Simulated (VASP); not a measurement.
# InSb in VASP: single point with PBE

Aim: the single point of InSb with PBE.

Program: VASP 6.6.1. These are calculated values, not measurements. Logs are shortened: lines on timing, memory, paths and dates and some standing lists are left out, and cuts for length are marked.

## 1. The cell of the first run

The cell holds a wire or tube with vacuum around it, 16 atoms: a = 17.300 Å, b = 17.600 Å, c = 6.635 Å, α = 90.00°, β = 90.00°, γ = 90.00°.

## 2. Single point, PBE, collinear spin

Input file INCAR:

```
ALGO     = Normal         # electronic algorithm
EDIFF    = 1E-6           # SCF threshold, eV
ENCUT    = 520            # plane-wave cutoff, eV
GGA      = PE             # functional
ISIF     = 2              # what is computed and relaxed
ISMEAR   = 0              # smearing method
ISPIN    = 2              # spin polarisation
KPAR     = 2            
LASPH    = T              # aspherical terms in the spheres
LCHARG   = F              # write CHGCAR
LORBIT   = 11             # projections on sites
LREAL    = Auto         
LWAVE    = F              # write WAVECAR
MAGMOM   = 0.3 0.3 0.3 0.3 0.3 0.3 0.3 0.3 0.3 0.3 0.3 0.3 0.3 0.3 0.3 0.3 # initial moments
NBANDS   = 90             # bands
NELM     = 150            # most SCF steps
PREC     = Accurate       # precision mode
SIGMA    = 0.05           # smearing width, eV
```

Input file KPOINTS:

```
k-points
0
Gamma
  1 1 8
```

Input file POSCAR:

```
InSb
1.0
   17.3000000000      0.0000000000      0.0000000000
    0.0000000000     17.6000000000      0.0000000000
    0.0000000000      0.0000000000      6.6348499704
In Sb
8 8
Direct
    0.5479396674      0.5471225140      0.0000000000
    0.5479396674      0.3586324580      0.5000000000
    0.5479396674      0.7356125700      0.5000000000
    0.3561809978      0.5471225140      0.5000000000
    0.7396983371      0.5471225140      0.5000000000
    0.3561809978      0.3586324580      0.0000000000
    0.3561809978      0.7356125700      0.0000000000
    0.7396983371      0.3586324580      0.0000000000
    0.2603016629      0.6413675420      0.7500000000
    0.6438190022      0.2643874300      0.7500000000
    0.6438190022      0.6413675420      0.7500000000
    0.2603016629      0.4528774860      0.2500000000
    0.6438190022      0.4528774860      0.2500000000
    0.4520603326      0.2643874300      0.2500000000
    0.4520603326      0.6413675420      0.2500000000
    0.4520603326      0.4528774860      0.7500000000
```

Potentials or basis: VASP PAW PBE potentials, release 64 (In_d, Sb).

On the command line:

```bash
$ cat potpaw_PBE.64/In_d/POTCAR potpaw_PBE.64/Sb/POTCAR > POTCAR
$ mpirun -np 4 vasp_std > vasp.out
```

OUTCAR:

```text
EDIFF = 1E-6
   ENCUT = 520
   GGA = PE
   ISIF = 2
   ISMEAR = 0
   ISPIN = 2
   LASPH = T
   LORBIT = 11
   LREAL = Auto
   NELM = 150
   PREC = Accurate

 ion  position               nearest neighbor table
   1  0.548  0.547  0.000-  11 2.87  15 2.87  13 2.87  16 2.87
   2  0.548  0.359  0.500-  13 2.87  16 2.87  10 2.87  14 2.87
   3  0.548  0.736  0.500-  11 2.87  15 2.87
   4  0.356  0.547  0.500-  15 2.87  16 2.87   9 2.87  12 2.87
   5  0.740  0.547  0.500-  11 2.87  13 2.87
   6  0.356  0.359  0.000-  16 2.87  14 2.87  12 2.87
   7  0.356  0.736  0.000-  15 2.87   9 2.87
   8  0.740  0.359  0.000-  13 2.87  10 2.87
   9  0.260  0.641  0.750-   4 2.87   7 2.87
  10  0.644  0.264  0.750-   2 2.87   8 2.87
  11  0.644  0.641  0.750-   1 2.87   3 2.87   5 2.87
  12  0.260  0.453  0.250-   6 2.87   4 2.87
  13  0.644  0.453  0.250-   2 2.87   1 2.87   8 2.87   5 2.87
  14  0.452  0.264  0.250-   6 2.87   2 2.87
  15  0.452  0.641  0.250-   4 2.87   1 2.87   7 2.87   3 2.87
  16  0.452  0.453  0.750-   6 2.87   2 2.87   4 2.87   1 2.87

  LATTYP: Found a simple orthorhombic cell.
 ALAT       =     6.6348499704
 B/A-ratio  =     2.6074440382
 C/A-ratio  =     2.6526598308

  Lattice vectors:

 A1 = (   0.0000000000,   0.0000000000,   6.6348499704)
 A2 = (  17.3000000000,   0.0000000000,   0.0000000000)
 A3 = (   0.0000000000,  17.6000000000,   0.0000000000)

Analysis of symmetry for initial positions (statically):
=====================================================================
 Subroutine PRICEL returns:
 Original cell was already a primitive cell.

 Routine SETGRP: Setting up the symmetry group for a
 simple orthorhombic supercell.

 Subroutine GETGRP returns: Found  1 space group operations
 (whereof  1 operations were pure point group operations)
 out of a pool of  8 trial point group operations.

The static configuration has the point symmetry C_1 .

Analysis of symmetry for dynamics (positions and initial velocities):
=====================================================================
 Subroutine PRICEL returns:
 Original cell was already a primitive cell.

 Routine SETGRP: Setting up the symmetry group for a
 simple orthorhombic supercell.

 Subroutine GETGRP returns: Found  1 space group operations
 (whereof  1 operations were pure point group operations)
 out of a pool of  8 trial point group operations.

The dynamic configuration has the point symmetry C_1 .

Analysis of structural, dynamic, and magnetic symmetry:
=====================================================================
 Subroutine PRICEL returns:
 Original cell was already a primitive cell.

 Routine SETGRP: Setting up the symmetry group for a
 simple orthorhombic supercell.

 Subroutine GETGRP returns: Found  1 space group operations
 (whereof  1 operations were pure point group operations)
 out of a pool of  8 trial point group operations.

The overall configuration has the point symmetry C_1 .

 Subroutine INISYM returns: Found  1 space group operations
 (whereof  1 operations are pure point group operations),
 and found     1 'primitive' translations

----------------------------------------------------------------------------------------

                                     Primitive cell

  volume of cell :    2020.1791

  direct lattice vectors                    reciprocal lattice vectors
    17.300000000  0.000000000  0.000000000     0.057803468  0.000000000  0.000000000
     0.000000000 17.600000000  0.000000000     0.000000000  0.056818182  0.000000000
     0.000000000  0.000000000  6.634849970     0.000000000  0.000000000  0.150719309

  length of vectors
    17.300000000 17.600000000  6.634849970     0.057803468  0.056818182  0.150719309

  position of ions in fractional coordinates (direct lattice)
     0.547939667  0.547122514  0.000000000
[... 65 lines left out ...]
  0.000000  0.000000  0.250000      2.000000
  0.000000  0.000000  0.375000      2.000000
  0.000000  0.000000  0.500000      1.000000
   k-points           NKPTS =      5   k-points in BZ     NKDIM =      5   number of bands    NBANDS=     90
   number of dos      NEDOS =    301   number of ions     NIONS =     16
   total plane-waves  NPLWV = 980000
   dimension x,y,z NGX =   140 NGY =  140 NGZ =   50
   dimension x,y,z NGXF=   280 NGYF=  280 NGZF=  100
   ions per type =               8   8
   NGX,Y,Z   is equivalent  to a cutoff of  13.45, 13.22, 12.53 a.u.
   NGXF,Y,Z  is equivalent  to a cutoff of  26.91, 26.45, 25.06 a.u.
 SYSTEM =  unknown system
   PREC   = accura    normal or accurate (medium, high low for compatibility)
   ISTART =      0    job   : 0-new  1-cont  2-samecut
   ICHARG =      2    charge: 1-file 2-atom 10-const
   ISPIN  =      2    spin polarized calculation?
   LNONCOLLINEAR =      F non collinear calculations
   LSORBIT =      F    spin-orbit coupling
   LASPH  =      T    aspherical Exc in radial PAW
   ENCUT  =  520.0 eV  38.22 Ry    6.18 a.u.  32.17 32.72 12.34*2*pi/ulx,y,z
   NELM   =    150;   NELMIN=  2; NELMDL= -5     # of ELM steps
   EDIFF  = 0.1E-05   stopping-criterion for ELM
   LREAL  =      T    real-space projection
   EDIFFG = 0.1E-04   stopping-criterion for IOM
   NSW    =      0    number of steps for IOM
   IBRION =     -1    ionic relax: 0-MD 1-quasi-New 2-CG
   NFREE  =      0    steps in history (QN), initial steepest desc. (CG)
   ISIF   =      2    stress and relaxation
   ISYM   =      2    0-nonsym 1-usesym 2-fastsym
   POTIM  = 0.5000    time-step for ionic-motion
   TEBEG  =    0.0;   TEEND  =   0.0 temperature during run
   PSTRESS=    0.0 pullay stress
   NELECT =     144.0000    total number of electrons
   NUPDOWN=      -1.0000    fix difference up-down
   EMIN   =  10.00;   EMAX   =-10.00  energy-range for DOS
   EFERMI =   0.00;   METHOD = LEGACY
   ISMEAR =     0;   SIGMA  =   0.05  broadening in eV -4-tet -1-fermi 0-gaus
   EFERMI_NEDOS =   21; number of points for ismear=-14 and -15
   IALGO  =     38    algorithm
   IMIX   =      4    mixing-type and parameters
     AMIX     =   0.40;   BMIX     =  1.00
     AMIX_MAG =   1.60;   BMIX_MAG =  1.00
  volume/ion in A,a.u.               =     126.26       852.05
  Fermi-wavevector in a.u.,A,eV,Ry     =   0.678785  1.282718  6.268876  0.460749
  Thomas-Fermi vector in A             =   1.756791
   LORBIT       =     11    0 simple, 1 ext, 2 COOP (PROOUT), +10 PAW based schemes
   GGA     = PE    functional components
   LHFCALC =     F    Hartree Fock is set to
   AEXX    =    0.0000 exact exchange contribution
   IVDW    =     0    specifies the selected vdW correction
   LEPSILON=     F    determine dielectric tensor
   LRPA    =     F    only Hartree local field effects (RPA)
 spin polarized calculation
 Gauss-broadening in eV      SIGMA  =   0.05
  energy-cutoff  :      520.00
  volume of cell :     2020.18
 maximum number of plane-waves:     54439
 NGX is ok and might be reduce to   140

 number of electron     144.0000045 magnetization       1.9617618

 Free energy of the ion-electron system (eV)
  ---------------------------------------------------
  ext. energy  EPLUGINS =         0.00000000
  ---------------------------------------------------
  free energy    TOTEN  =       -44.90091001 eV

  energy without entropy =      -44.89654173  energy(sigma->0) =      -44.89872587

 E-fermi :  -1.9163     XC(G=0):  -3.3807

 val. band max:       -1.9699601226   @ k =   0.0000   0.0000   0.5000
 cond. band min:      -1.8707238618   @ k =   0.0000   0.0000   0.2500
 fundamental gap:      0.0992362608
 Fermi energy:        -1.9162775761

 spin component 1

 k-point     1 :       0.0000    0.0000    0.0000
  band No.  band energies     occupation
      1     -16.5208      1.00000
      2     -16.5136      1.00000
      3     -16.4745      1.00000
      4     -16.4712      1.00000
      5     -16.4518      1.00000
      6     -16.4473      1.00000
[... 424 lines left out ...]
     83       0.6315      0.00000
     84       0.8769      0.00000
 Fermi energy:        -1.9162775761

 spin component 2

 k-point     1 :       0.0000    0.0000    0.0000
  band No.  band energies     occupation
      1     -16.5167      1.00000
      2     -16.5095      1.00000
      3     -16.4694      1.00000
      4     -16.4661      1.00000
      5     -16.4479      1.00000
      6     -16.4438      1.00000
[... 424 lines left out ...]
     83       0.7262      0.00000
     84       0.9617      0.00000
 [bands above 84 left out]

------------------------ aborting loop because EDIFF is reached ----------------------------------------

  FORCE on cell =-STRESS in cart. coord.  units (eV):
  Direction    XX          YY          ZZ          XY          YZ          ZX
  --------------------------------------------------------------------------------------
  -------------------------------------------------------------------------------------
  Total       -1.2554503     -1.2986855     -1.4276686     -0.0837392      0.2328834      0.2349355
  in kB       -0.9956810     -1.0299703     -1.1322651     -0.0664124      0.1846967      0.1863242
  external PRESSURE =      -1.0526388 kB  Pullay stress =       0.0000000 kB

 VOLUME and BASIS-vectors are now :
 -----------------------------------------------------------------------------
  energy-cutoff  :      520.00
  volume of cell :     2020.18
      direct lattice vectors                 reciprocal lattice vectors
    17.300000000  0.000000000  0.000000000     0.057803468  0.000000000  0.000000000
     0.000000000 17.600000000  0.000000000     0.000000000  0.056818182  0.000000000
     0.000000000  0.000000000  6.634849970     0.000000000  0.000000000  0.150719309

 POSITION                                       TOTAL-FORCE (eV/Angst)
 -----------------------------------------------------------------------------------
      9.47936      9.62936      0.00000         0.099864      0.087802     -0.205486
      9.47936      6.31193      3.31742         0.008579     -0.056451      0.185293
      9.47936     12.94678      3.31742         0.037023     -0.183354      0.195749
      6.16193      9.62936      3.31742        -0.023696      0.013293      0.181184
     12.79678      9.62936      3.31742        -0.187827      0.061110      0.195782
      6.16193      6.31193      0.00000         0.538648      0.535123      0.739619
[... 8 lines left out ...]
      7.82064     11.28807      1.65871         0.092337      0.054123     -0.072620
      7.82064      7.97064      4.97614        -0.167526     -0.160657     -0.318798
 -----------------------------------------------------------------------------------
    total drift:                                0.043688     -0.052123      0.006290

  FREE ENERGIE OF THE ION-ELECTRON SYSTEM (eV)
  ---------------------------------------------------
  free  energy   TOTEN  =       -44.9009100133 eV

  energy  without entropy=      -44.8965417298  energy(sigma->0) =      -44.89872587

 total charge

# of ion       s       p       d       tot
------------------------------------------
    1        0.897   0.629   9.859  11.385
    2        0.888   0.648   9.856  11.392
    3        1.054   0.404   9.844  11.303
    4        0.888   0.648   9.856  11.392
    5        1.054   0.404   9.844  11.302
    6        0.945   0.545   9.848  11.338
[... 8 lines left out ...]
   15        1.166   1.270   0.018   2.454
   16        1.162   1.260   0.019   2.441
--------------------------------------------------
tot         17.298  13.778  78.897 109.973

 magnetization (x)

# of ion       s       p       d       tot
------------------------------------------
    1        0.001   0.012   0.002   0.014
    2       -0.003  -0.001   0.003  -0.002
    3        0.005   0.009  -0.000   0.013
    4       -0.003  -0.001   0.003  -0.002
    5        0.005   0.009  -0.000   0.013
    6       -0.006  -0.005   0.007  -0.004
[... 8 lines left out ...]
   15        0.001   0.027   0.001   0.029
   16        0.000   0.030   0.000   0.031
--------------------------------------------------
tot          0.089   0.670   0.012   0.771
```

Wall time 22 min (4 MPI ranks of Intel Xeon 6975P-C (Granite Rapids), shared host); peak memory 1.7 GiB.

What came out:

* Free energy: -44.9009 eV
* Largest force: 1.060 eV/Å
* Band gap on the k mesh: 0.10 eV (least direct gap 0.14 eV)
* Net moment: 1.96 μB per cell
* Site moments: In +0.01, -0.00, +0.13 (each value once); Sb -0.09, +0.02, +0.27, +0.03 (each value once) μB
* Valence electrons inside the program's atomic spheres: In 11.38, 11.39, 11.30, 11.34 (each value once); Sb 2.37, 2.43, 2.45, 2.44 (each value once)

Forces on the atoms (eV/Å):
```
In   0.100  0.088 -0.205
In   0.009 -0.056  0.185
In   0.037 -0.183  0.196
In  -0.024  0.013  0.181
In  -0.188  0.061  0.196
In   0.539  0.535  0.740
In  -0.168 -0.323 -0.399
In  -0.313 -0.198 -0.397
Sb  -0.077 -0.105  0.225
Sb  -0.117 -0.068  0.225
Sb   0.309  0.315  0.253
Sb  -0.213  0.140 -0.368
Sb   0.047  0.094 -0.073
Sb   0.135 -0.205 -0.368
Sb   0.092  0.054 -0.073
Sb  -0.168 -0.161 -0.319
```

Caveat: a moment this small can come from the mesh or the smearing; semilocal functionals underestimate gaps, and a narrow one can read as zero; spin-orbit coupling is left out, which moves the levels of the heavy elements.
